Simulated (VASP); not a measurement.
# GaSb (I-4m2) in VASP: notebook, part 2 of 2

VASP 6.6.1.

### Step 4. Single point, r2SCAN (uniaxial z strain +1.0%)

The input, POSCAR:

```
GaSb
1.0
    0.0000000000      3.0658787979      3.0965375859
    3.0658787979      0.0000000000      3.0965375859
    3.0658787979      3.0658787979      0.0000000000
Ga Sb
1 1
Direct
    0.0000000000      0.0000000000      0.0000000000
    0.2500000000      0.2500000000      0.2500000000
```

The input, INCAR.step1:

```
SYSTEM = GaSb
ALGO     = Normal         ! electronic algorithm
EDIFF    = 1E-5           ! SCF threshold, eV
ENCUT    = 550            ! plane-wave cutoff, eV
GGA      = PE             ! functional
GGA_COMPAT= .False.      
ISMEAR   = -1             ! smearing method
LASPH    = .True.         ! aspherical terms in the spheres
LCHARG   = .False.        ! write CHGCAR
LREAL    = .False.        ! projectors in reciprocal space
LWAVE    = .True.         ! write WAVECAR
NBANDS   = 21             ! bands
NELM     = 120            ! most SCF steps
PREC     = Accurate       ! precision mode
SIGMA    = 0.02           ! smearing width, eV
```

The input, INCAR.step2:

```
SYSTEM = GaSb
ALGO     = Normal         ! electronic algorithm
EDIFF    = 1E-6           ! SCF threshold, eV
ENCUT    = 550            ! plane-wave cutoff, eV
GGA_COMPAT= .False.      
ISIF     = 2              ! what is computed and relaxed
ISMEAR   = -1             ! smearing method
ISTART   = 1            
LASPH    = .True.         ! aspherical terms in the spheres
LCHARG   = .False.        ! write CHGCAR
LMIXTAU  = .True.       
LREAL    = .False.        ! projectors in reciprocal space
LWAVE    = .False.        ! write WAVECAR
METAGGA  = R2SCAN         ! meta-GGA
NBANDS   = 21             ! bands
NELM     = 120            ! most SCF steps
PREC     = Accurate       ! precision mode
SIGMA    = 0.02           ! smearing width, eV
```

The input, KPOINTS:

```
k-points
0
Gamma
  8 8 8
  0 0 0
```

Potentials or basis: VASP PAW PBE potentials, release 64 (Ga_d, Sb_d_GW).

The run is started by

```sh
> cat potpaw_PBE.64/Ga_d/POTCAR potpaw_PBE.64/Sb_d_GW/POTCAR > POTCAR
> cp INCAR.step1 INCAR
> mpirun -np 1 vasp_std > vasp.out
> cp INCAR.step2 INCAR
> mpirun -np 1 vasp_std > vasp.out
```

OUTCAR:

```text
SYSTEM = GaSb
   EDIFF = 1E-6
   ENCUT = 550
   ISIF = 2
   ISMEAR = -1
   ISTART = 1
   LASPH = .True.
   LREAL = .False.
   METAGGA = R2SCAN
   NELM = 120
   PREC = Accurate

 ion  position               nearest neighbor table
   1  0.000  0.000  0.000-   2 2.66   2 2.66   2 2.66   2 2.66
   2  0.250  0.250  0.250-   1 2.66   1 2.66   1 2.66   1 2.66

  LATTYP: Found a body centered tetragonal cell.
 ALAT       =     4.3358073766
 C/A-ratio  =     1.4283556980

  Lattice vectors:

 A1 = (  -3.0658787979,   0.0000000000,   3.0965375859)
 A2 = (   3.0658787979,   0.0000000000,   3.0965375859)
 A3 = (   0.0000000000,   3.0658787979,  -3.0965375859)

Analysis of symmetry for initial positions (statically):
=====================================================================
 Subroutine PRICEL returns:
 Original cell was already a primitive cell.

 Routine SETGRP: Setting up the symmetry group for a
 body centered tetragonal supercell.

 Subroutine GETGRP returns: Found  8 space group operations
 (whereof  8 operations were pure point group operations)
 out of a pool of 16 trial point group operations.

The static configuration has the point symmetry D_2d.

Analysis of symmetry for dynamics (positions and initial velocities):
=====================================================================
 Subroutine PRICEL returns:
 Original cell was already a primitive cell.

 Routine SETGRP: Setting up the symmetry group for a
 body centered tetragonal supercell.

 Subroutine GETGRP returns: Found  8 space group operations
 (whereof  8 operations were pure point group operations)
 out of a pool of 16 trial point group operations.

The dynamic configuration has the point symmetry D_2d.

 Subroutine INISYM returns: Found  8 space group operations
 (whereof  8 operations are pure point group operations),
 and found     1 'primitive' translations
[... 108 lines left out ...]
   EMIN   =  10.00;   EMAX   =-10.00  energy-range for DOS
   EFERMI =   0.00;   METHOD = LEGACY
   ISMEAR =    -1;   SIGMA  =   0.02  broadening in eV -4-tet -1-fermi 0-gaus
   EFERMI_NEDOS =   21; number of points for ismear=-14 and -15
   IALGO  =     38    algorithm
   IMIX   =      4    mixing-type and parameters
     AMIX     =   0.40;   BMIX     =  1.00
     AMIX_MAG =   1.60;   BMIX_MAG =  1.00
  volume/ion in A,a.u.               =      29.11       196.42
  Fermi-wavevector in a.u.,A,eV,Ry     =   1.282691  2.423935 22.385616  1.645296
  Thomas-Fermi vector in A             =   2.414988
   LORBIT       =      0    0 simple, 1 ext, 2 COOP (PROOUT), +10 PAW based schemes
   METAGGA = R2SCAN    functional components
   LHFCALC =     F    Hartree Fock is set to
   AEXX    =    0.0000 exact exchange contribution
   IVDW    =     0    specifies the selected vdW correction
   LEPSILON=     F    determine dielectric tensor
   LRPA    =     F    only Hartree local field effects (RPA)
 non-spin polarized calculation
  energy-cutoff  :      550.00
  volume of cell :       58.21
 maximum number of plane-waves:      1725
 NGX is ok and might be reduce to    36

 number of electron      27.9999997 magnetization

 Free energy of the ion-electron system (eV)
  ---------------------------------------------------
  ext. energy  EPLUGINS =         0.00000000
  ---------------------------------------------------
  free energy    TOTEN  =       -37.63179506 eV

  energy without entropy =      -37.63179401  energy(sigma->0) =      -37.63179453

 E-fermi :   3.6914     XC(G=0):  -9.9890

 val. band max:        3.5340151880   @ k =   0.0000   0.0000   0.0000
 cond. band min:       3.8343690843   @ k =   0.0000   0.0000   0.0000
 fundamental gap:      0.3003538963
 Fermi energy:         3.6913618269

 k-point     1 :       0.0000    0.0000    0.0000
  band No.  band energies     occupation
      1     -25.9446      2.00000
      2     -25.9446      2.00000
      3     -25.9441      2.00000
      4     -25.9202      2.00000
      5     -25.9196      2.00000
      6     -11.9473      2.00000
[... 565 lines left out ...]
     20      12.5474      0.00000
     21      13.3654      0.00000

 [... further k-points ...]

------------------------ aborting loop because EDIFF is reached ----------------------------------------

  FORCE on cell =-STRESS in cart. coord.  units (eV):
  Direction    XX          YY          ZZ          XY          YZ          ZX
  --------------------------------------------------------------------------------------
  -------------------------------------------------------------------------------------
  Total       -0.1287735     -0.1287735     -0.3118186      0.0000000      0.0000000      0.0000000
  in kB       -3.5442202     -3.5442202     -8.5821537      0.0000000      0.0000000      0.0000000
  external PRESSURE =      -5.2235313 kB  Pullay stress =       0.0000000 kB

 VOLUME and BASIS-vectors are now :
 -----------------------------------------------------------------------------
  energy-cutoff  :      550.00
  volume of cell :       58.21
      direct lattice vectors                 reciprocal lattice vectors
     0.000000000  3.065878798  3.096537586    -0.163085377  0.163085377  0.161470670
     3.065878798  0.000000000  3.096537586     0.163085377 -0.163085377  0.161470670
     3.065878798  3.065878798  0.000000000     0.163085377  0.163085377 -0.161470670

 POSITION                                       TOTAL-FORCE (eV/Angst)
 -----------------------------------------------------------------------------------
      0.00000      0.00000      0.00000         0.000000      0.000000      0.000000
      1.53294      1.53294      1.54827        -0.000000     -0.000000      0.000000
 -----------------------------------------------------------------------------------
    total drift:                                0.000000      0.000000     -0.000000

  FREE ENERGIE OF THE ION-ELECTRON SYSTEM (eV)
  ---------------------------------------------------
  free  energy   TOTEN  =       -37.6317950558 eV

  energy  without entropy=      -37.6317940091  energy(sigma->0) =      -37.63179453
```

OUTCAR.step1:

```text
SYSTEM = GaSb
   EDIFF = 1E-5
   ENCUT = 550
   GGA = PE
   ISMEAR = -1
   LASPH = .True.
   LREAL = .False.
[... 797 lines left out ...]
      0.00000      0.00000      0.00000        -0.000000     -0.000000     -0.000000
      1.53294      1.53294      1.54827         0.000000      0.000000      0.000000
 -----------------------------------------------------------------------------------
    total drift:                                0.000000      0.000000      0.000000

  FREE ENERGIE OF THE ION-ELECTRON SYSTEM (eV)
  ---------------------------------------------------
  free  energy   TOTEN  =        -7.3761169621 eV

  energy  without entropy=       -7.3759914408  energy(sigma->0) =       -7.37605420
```

Wall time 3.4 min (1 thread of Intel Xeon Platinum 8488C (Sapphire Rapids), shared host); peak memory 0.29 GiB.

What came out:

```yaml
Free_energy: -37.6318 eV
Pressure: -0.5 GPa
Band_gap_on_the_k_mesh: 0.30 eV
```

Caveat: the cell differs from its parent crystal (uniaxial z strain +1.0%); semilocal functionals underestimate gaps, and a narrow one can read as zero; the PAW data sets were made with another functional, which shifts forces and pressure a little; spin-orbit coupling is left out, which moves the levels of the heavy elements. A k mesh can miss the band edges.

### Step 5. Summary

```csv
cell,gap on the mesh (eV),pressure (GPa)
"a = 4.401, b = 4.401, c = 4.336 Å, angles 60.5, 60.5, 59.0°, 2 atoms",0.11,-1.5
"a = 4.314, b = 4.314, c = 4.336 Å, angles 59.8, 59.8, 60.3°, 2 atoms",0.43,0.6
"a = 4.358, b = 4.358, c = 4.336 Å, angles 60.2, 60.2, 59.7°, 2 atoms",0.30,-0.5
```

Alike in all rows: task single point; level r2SCAN; potentials or basis VASP PAW PBE potentials, release 64 (Ga_d, Sb_d_GW); no spin polarisation; k mesh 8 × 8 × 8; cutoff (eV) 550; smearing fermi-dirac 0.02 eV.

Caveats: semilocal functionals underestimate gaps, and a narrow one can read as zero; the PAW data sets were made with another functional, which shifts forces and pressure a little; spin-orbit coupling is left out, which moves the levels of the heavy elements.

Absolute energies hang on the potentials; compare differences alone.
